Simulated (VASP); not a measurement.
# PtSO in VASP: settings compared

The runs below take PtSO through single point, with r2SCAN, PBE.

All numbers are computed with VASP 6.6.1; they aren't measurements. Logs are shortened: lines on timing, memory, paths and dates and some standing lists are left out, and cuts for length are marked.

## (1) The cell of the first run

The cell holds a slab with vacuum, 3 atoms: a = 3.426 Å, b = 3.426 Å, c = 29.108 Å, α = 90.00°, β = 90.00°, γ = 120.00°.

## (2) Single point, r2SCAN (strain +2.5%)

POSCAR

```
PtSO
1.0
    3.4264874257      0.0000000000      0.0000000000
   -1.7132437129      2.9674251564      0.0000000000
    0.0000000000      0.0000000000     29.1078253048
Pt O S
1 1 1
Direct
    0.0000000000      0.0000000000      0.3118285091
    0.3333333333      0.6666666667      0.3433887756
    0.6666666667      0.3333333333      0.2723683289
```

INCAR.step1

```
SYSTEM = PtSO
ALGO = Normal ; DIPOL = 0.5 0.5 0.309
EDIFF = 1E-4 ; ENCUT = 520
GGA = PE ; IDIPOL = 3
ISMEAR = 0 ; LASPH = .True.
LCHARG = .False. ; LDIPOL = .True.
LREAL = .False. ; LWAVE = .True.
NBANDS = 18 ; NELM = 100
PREC = Accurate ; SIGMA = 0.01
```

INCAR.step2

```
SYSTEM = PtSO
ALGO = Normal ; DIPOL = 0.5 0.5 0.309
EDIFF = 1E-6 ; ENCUT = 520
IDIPOL = 3 ; ISIF = 2
ISMEAR = 0 ; ISTART = 1
LASPH = .True. ; LCHARG = .False.
LDIPOL = .True. ; LMIXTAU = .True.
LREAL = .False. ; LWAVE = .False.
METAGGA = R2SCAN ; NBANDS = 18
NELM = 100 ; PREC = Accurate
SIGMA = 0.01
```

KPOINTS

```
k-points
0
Gamma
  12 12 1
  0 0 0
```

Potentials or basis: VASP PAW PBE potentials, release 64 (Pt, O, S).

Launch:

```sh
$ cat potpaw_PBE.64/Pt/POTCAR potpaw_PBE.64/O/POTCAR potpaw_PBE.64/S/POTCAR > POTCAR
$ cp INCAR.step1 INCAR
$ mpirun -np 1 vasp_std > vasp.out
$ cp INCAR.step2 INCAR
$ mpirun -np 1 vasp_std > vasp.out
```

OUTCAR:

```text
SYSTEM = PtSO
   EDIFF = 1E-6
   ENCUT = 520
   ISIF = 2
   ISMEAR = 0
   ISTART = 1
   LASPH = .True.
   LREAL = .False.
   METAGGA = R2SCAN
   NELM = 100
   PREC = Accurate

 ion  position               nearest neighbor table
   1  0.000  0.000  0.312-   2 2.18   2 2.18   2 2.18   3 2.29   3 2.29   3 2.29
   2  0.333  0.667  0.343-   1 2.18   1 2.18   1 2.18
   3  0.667  0.333  0.272-   1 2.29   1 2.29   1 2.29

  LATTYP: Found a hexagonal cell.
 ALAT       =     3.4264874257
 C/A-ratio  =     8.4949458990

  Lattice vectors:

 A1 = (   3.4264874257,   0.0000000000,   0.0000000000)
 A2 = (  -1.7132437129,   2.9674251564,   0.0000000000)
 A3 = (   0.0000000000,   0.0000000000,  29.1078253048)

Analysis of symmetry for initial positions (statically):
=====================================================================
 Subroutine PRICEL returns:
 Original cell was already a primitive cell.

 Routine SETGRP: Setting up the symmetry group for a
 hexagonal supercell.

 Subroutine GETGRP returns: Found  6 space group operations
 (whereof  6 operations were pure point group operations)
 out of a pool of 24 trial point group operations.

The static configuration has the point symmetry C_3v.

Analysis of symmetry for dynamics (positions and initial velocities):
=====================================================================
 Subroutine PRICEL returns:
 Original cell was already a primitive cell.

 Routine SETGRP: Setting up the symmetry group for a
 hexagonal supercell.

 Subroutine GETGRP returns: Found  6 space group operations
 (whereof  6 operations were pure point group operations)
 out of a pool of 24 trial point group operations.

The dynamic configuration has the point symmetry C_3v.

 Subroutine INISYM returns: Found  6 space group operations
 (whereof  6 operations are pure point group operations),
 and found     1 'primitive' translations

----------------------------------------------------------------------------------------

                                     Primitive cell

  volume of cell :     295.9639

  direct lattice vectors                    reciprocal lattice vectors
     3.426487426  0.000000000  0.000000000     0.291844059  0.168496246  0.000000000
    -1.713243713  2.967425156  0.000000000     0.000000000  0.336992493  0.000000000
     0.000000000  0.000000000 29.107825305     0.000000000  0.000000000  0.034355023

  length of vectors
     3.426487426  3.426487426 29.107825305     0.336992493  0.336992493  0.034355023

  position of ions in fractional coordinates (direct lattice)
     0.000000000  0.000000000  0.311828509
     0.333333333  0.666666667  0.343388776
     0.666666667  0.333333333  0.272368329

  ion indices of the primitive-cell ions
   primitive index   ion index
                 1           1
                 2           2
                 3           3

----------------------------------------------------------------------------------------

 KPOINTS: k-points

Automatic generation of k-mesh.
 Grid dimensions read from file:
 generate k-points for:   12   12    1

 Generating k-lattice:

  Cartesian coordinates                     Fractional coordinates (reciprocal lattice)
     0.024320338  0.014041354  0.000000000     0.083333333  0.000000000  0.000000000
     0.000000000  0.028082708  0.000000000     0.000000000  0.083333333  0.000000000
     0.000000000  0.000000000  0.034355023     0.000000000  0.000000000  1.000000000

  Length of vectors
     0.028082708  0.028082708  0.034355023

  Shift w.r.t. Gamma in fractional coordinates (k-lattice)
     0.000000000  0.000000000  0.000000000

 Subroutine IBZKPT returns following result:
 ===========================================

 Found     19 irreducible k-points:

 Following reciprocal coordinates:
            Coordinates               Weight
  0.000000  0.000000  0.000000      1.000000
  0.083333 -0.000000  0.000000      6.000000
  0.166667  0.000000  0.000000      6.000000
  0.250000 -0.000000  0.000000      6.000000
  0.333333  0.000000  0.000000      6.000000
  0.416667 -0.000000  0.000000      6.000000
[... 11 lines left out ...]
  0.333333  0.250000  0.000000     12.000000
  0.333333  0.333333  0.000000      2.000000
   k-points           NKPTS =     19   k-points in BZ     NKDIM =     19   number of bands    NBANDS=     18
   number of dos      NEDOS =    301   number of ions     NIONS =      3
   total plane-waves  NPLWV = 169344
   dimension x,y,z NGX =    28 NGY =   28 NGZ =  216
   dimension x,y,z NGXF=    56 NGYF=   56 NGZF=  432
   ions per type =               1   1   1
   NGX,Y,Z   is equivalent  to a cutoff of  13.59, 13.59, 12.34 a.u.
   NGXF,Y,Z  is equivalent  to a cutoff of  27.17, 27.17, 24.67 a.u.
 SYSTEM =  PtSO
   PREC   = accura    normal or accurate (medium, high low for compatibility)
   ISTART =      1    job   : 0-new  1-cont  2-samecut
   ICHARG =      0    charge: 1-file 2-atom 10-const
   ISPIN  =      1    spin polarized calculation?
   LNONCOLLINEAR =      F non collinear calculations
   LSORBIT =      F    spin-orbit coupling
   LASPH  =      T    aspherical Exc in radial PAW
   ENCUT  =  520.0 eV  38.22 Ry    6.18 a.u.   6.37  6.37 54.12*2*pi/ulx,y,z
   NELM   =    100;   NELMIN=  2; NELMDL=  0     # of ELM steps
   EDIFF  = 0.1E-05   stopping-criterion for ELM
   LREAL  =      F    real-space projection
   EDIFFG = 0.1E-04   stopping-criterion for IOM
   NSW    =      0    number of steps for IOM
   IBRION =     -1    ionic relax: 0-MD 1-quasi-New 2-CG
   NFREE  =      0    steps in history (QN), initial steepest desc. (CG)
   ISIF   =      2    stress and relaxation
   ISYM   =      2    0-nonsym 1-usesym 2-fastsym
   POTIM  = 0.5000    time-step for ionic-motion
   TEBEG  =    0.0;   TEEND  =   0.0 temperature during run
   PSTRESS=    0.0 pullay stress
   NELECT =      22.0000    total number of electrons
   NUPDOWN=      -1.0000    fix difference up-down
   EMIN   =  10.00;   EMAX   =-10.00  energy-range for DOS
   EFERMI =   0.00;   METHOD = LEGACY
   ISMEAR =     0;   SIGMA  =   0.01  broadening in eV -4-tet -1-fermi 0-gaus
   EFERMI_NEDOS =   21; number of points for ismear=-14 and -15
   IALGO  =     38    algorithm
   IMIX   =      4    mixing-type and parameters
     AMIX     =   0.40;   BMIX     =  1.00
     AMIX_MAG =   1.60;   BMIX_MAG =  1.00
  volume/ion in A,a.u.               =      98.65       665.75
  Fermi-wavevector in a.u.,A,eV,Ry     =   0.688340  1.300773  6.446598  0.473812
  Thomas-Fermi vector in A             =   1.769112
   LORBIT       =      0    0 simple, 1 ext, 2 COOP (PROOUT), +10 PAW based schemes
   METAGGA = R2SCAN    functional components
   LHFCALC =     F    Hartree Fock is set to
   AEXX    =    0.0000 exact exchange contribution
   IVDW    =     0    specifies the selected vdW correction
   LEPSILON=     F    determine dielectric tensor
   LRPA    =     F    only Hartree local field effects (RPA)
 non-spin polarized calculation
 Gauss-broadening in eV      SIGMA  =   0.01
  energy-cutoff  :      520.00
  volume of cell :      295.96
 maximum number of plane-waves:      8021
 NGX is ok and might be reduce to    28
   NGX = 13   NGY = 13   NGZ =109

 number of electron      22.0000003 magnetization

 dipolmoment           0.000000      0.000000      0.118029 electrons x Angstroem

 Free energy of the ion-electron system (eV)
  ---------------------------------------------------
  ext. energy  EPLUGINS =         0.00000000
  ---------------------------------------------------
  free energy    TOTEN  =       -66.56459562 eV

  energy without entropy =      -66.56459562  energy(sigma->0) =      -66.56459562

 E-fermi :  -5.0796     XC(G=0):  -2.0297

 val. band max:       -5.1313603412   @ k =   0.1667   0.0000   0.0000
 cond. band min:      -3.6110691314   @ k =   0.3333   0.3333   0.0000
 fundamental gap:      1.5202912098
 Fermi energy:        -5.0796053830

 k-point     1 :       0.0000    0.0000    0.0000
  band No.  band energies     occupation
      1     -23.4291      2.00000
      2     -19.3368      2.00000
      3     -11.5608      2.00000
      4     -11.5608      2.00000
      5     -10.7676      2.00000
      6      -8.1484      2.00000
[... 10 lines left out ...]
     17       2.2091      0.00000
     18       2.7259      0.00000

 k-point     2 :       0.0833   -0.0000    0.0000
  band No.  band energies     occupation
      1     -23.3914      2.00000
      2     -19.3287      2.00000
      3     -11.5462      2.00000
      4     -11.4909      2.00000
      5     -10.6486      2.00000
      6      -8.3540      2.00000
[... 10 lines left out ...]
     17       2.3343      0.00000
     18       3.0252      0.00000

 k-point     3 :       0.1667    0.0000    0.0000
  band No.  band energies     occupation
      1     -23.2920      2.00000
      2     -19.2911      2.00000
      3     -11.4663      2.00000
      4     -11.2981      2.00000
      5     -10.3878      2.00000
      6      -8.8756      2.00000
[... 10 lines left out ...]
     17       2.6532      0.00000
     18       3.3795      0.00000

 k-point     4 :       0.2500   -0.0000    0.0000
  band No.  band energies     occupation
      1     -23.1669      2.00000
      2     -19.1974      2.00000
      3     -11.3416      2.00000
      4     -11.0403      2.00000
      5     -10.3048      2.00000
      6      -9.2260      2.00000
[... 10 lines left out ...]
     17       2.9391      0.00000
     18       3.3931      0.00000

 k-point     5 :       0.3333    0.0000    0.0000
  band No.  band energies     occupation
      1     -23.0566      2.00000
      2     -19.0431      2.00000
      3     -11.4978      2.00000
      4     -10.8168      2.00000
      5     -10.3436      2.00000
      6      -8.9680      2.00000
[... 10 lines left out ...]
     17       3.3511      0.00000
     18       3.8926      0.00000

 k-point     6 :       0.4167   -0.0000    0.0000
  band No.  band energies     occupation
      1     -22.9869      2.00000
      2     -18.8810      2.00000
      3     -11.9274      2.00000
      4     -10.7017      2.00000
      5     -10.0086      2.00000
      6      -8.6115      2.00000
[... 10 lines left out ...]
     17       4.1772      0.00000
     18       4.8666      0.00000

 k-point     7 :       0.5000   -0.0000    0.0000
  band No.  band energies     occupation
      1     -22.9639      2.00000
      2     -18.8089      2.00000
      3     -12.1217      2.00000
      4     -10.6734      2.00000
      5      -9.7697      2.00000
      6      -8.4981      2.00000
[... 10 lines left out ...]
     17       4.9823      0.00000
     18       5.3955      0.00000

 k-point     8 :       0.0833    0.0833    0.0000
  band No.  band energies     occupation
      1     -23.3229      2.00000
      2     -19.3056      2.00000
      3     -11.4986      2.00000
      4     -11.3555      2.00000
      5     -10.4589      2.00000
      6      -8.6618      2.00000
[... 10 lines left out ...]
     17       2.5584      0.00000
     18       3.2783      0.00000
[... 124 lines left out ...]
     17       4.0467      0.00000
     18       4.2396      0.00000

 k-point    15 :       0.3333    0.1667    0.0000
  band No.  band energies     occupation
      1     -22.9639      2.00000
      2     -18.8189      2.00000
      3     -11.6993      2.00000
      4     -10.6813      2.00000
      5      -9.9707      2.00000
      6      -9.2038      2.00000
[... 10 lines left out ...]
     17       4.5696      0.00000
     18       5.1874      0.00000

 k-point    16 :       0.4167    0.1667    0.0000
  band No.  band energies     occupation
      1     -22.9451      2.00000
      2     -18.7527      2.00000
      3     -11.8456      2.00000
      4     -10.7048      2.00000
      5      -9.7437      2.00000
      6      -8.9912      2.00000
[... 10 lines left out ...]
     17       5.3534      0.00000
     18       5.6406      0.00000

 k-point    17 :       0.2500    0.2500    0.0000
  band No.  band energies     occupation
      1     -22.9640      2.00000
      2     -18.8222      2.00000
      3     -11.4964      2.00000
      4     -10.6151      2.00000
      5     -10.2095      2.00000
      6      -9.4121      2.00000
[... 10 lines left out ...]
     17       4.7760      0.00000
     18       5.0430      0.00000

 k-point    18 :       0.3333    0.2500    0.0000
  band No.  band energies     occupation
      1     -22.9348      2.00000
      2     -18.7186      2.00000
      3     -11.5602      2.00000
      4     -10.7734      2.00000
      5     -10.0015      2.00000
      6      -9.1324      2.00000
[... 10 lines left out ...]
     17       5.3053      0.00000
     18       5.5747      0.00000

 k-point    19 :       0.3333    0.3333    0.0000
  band No.  band energies     occupation
      1     -22.9247      2.00000
      2     -18.6792      2.00000
      3     -11.4009      2.00000
      4     -10.9283      2.00000
      5     -10.0638      2.00000
      6      -8.9841      2.00000
[... 10 lines left out ...]
     17       5.8821      0.00000
     18       6.5619      0.00000

------------------------ aborting loop because EDIFF is reached ----------------------------------------

 vacuum level on the upper side and lower side of the slab       (xc-potential included)         1.033        -1.028

  FORCE on cell =-STRESS in cart. coord.  units (eV):
  Direction    XX          YY          ZZ          XY          YZ          ZX
  --------------------------------------------------------------------------------------
  -------------------------------------------------------------------------------------
  Total       -1.8612898     -1.8612898      0.0192319      0.0000000      0.0000000      0.0000000
  in kB      -10.0759477    -10.0759477      0.1041107      0.0000000      0.0000000      0.0000000
  external PRESSURE =      -6.6825949 kB  Pullay stress =       0.0000000 kB

 VOLUME and BASIS-vectors are now :
 -----------------------------------------------------------------------------
  energy-cutoff  :      520.00
  volume of cell :      295.96
      direct lattice vectors                 reciprocal lattice vectors
     3.426487426  0.000000000  0.000000000     0.291844059  0.168496246  0.000000000
    -1.713243713  2.967425156  0.000000000     0.000000000  0.336992493  0.000000000
     0.000000000  0.000000000 29.107825305     0.000000000  0.000000000  0.034355023

 POSITION                                       TOTAL-FORCE (eV/Angst)
 -----------------------------------------------------------------------------------
      0.00000      0.00000      9.07665         0.000000     -0.000000     -0.042169
     -0.00000      1.97828      9.99530        -0.000000     -0.000000      0.047599
      1.71324      0.98914      7.92805         0.000000      0.000000     -0.005430
 -----------------------------------------------------------------------------------
    total drift:                               -0.000000      0.000000     -0.001322

  FREE ENERGIE OF THE ION-ELECTRON SYSTEM (eV)
  ---------------------------------------------------
  free  energy   TOTEN  =       -66.5645956245 eV

  energy  without entropy=      -66.5645956245  energy(sigma->0) =      -66.56459562

 vacuum level on the upper side and lower side of the slab         2.906         0.807
```

Run time: 15 min. Hardware: 1 thread of Oxide Virtual Turin-like, shared host; peak memory 0.49 GiB.

Results:

```yaml
Free_energy: -66.5646 eV
Largest_force: 0.048 eV/Å
Band_gap_on_the_k_mesh: 1.52 eV (least direct gap 1.93 eV)
```

Forces in eV/Å, atoms in the order of the input:
```
Pt   0.000  0.000 -0.042
O    0.000  0.000  0.048
S    0.000  0.000 -0.005
```

Caveat: the cell differs from its parent crystal (strain +2.5%); the PAW data sets were made with another functional, which shifts forces and pressure a little; spin-orbit coupling is left out, which moves the levels of the heavy elements.

(Continued in part 2 of 2.)
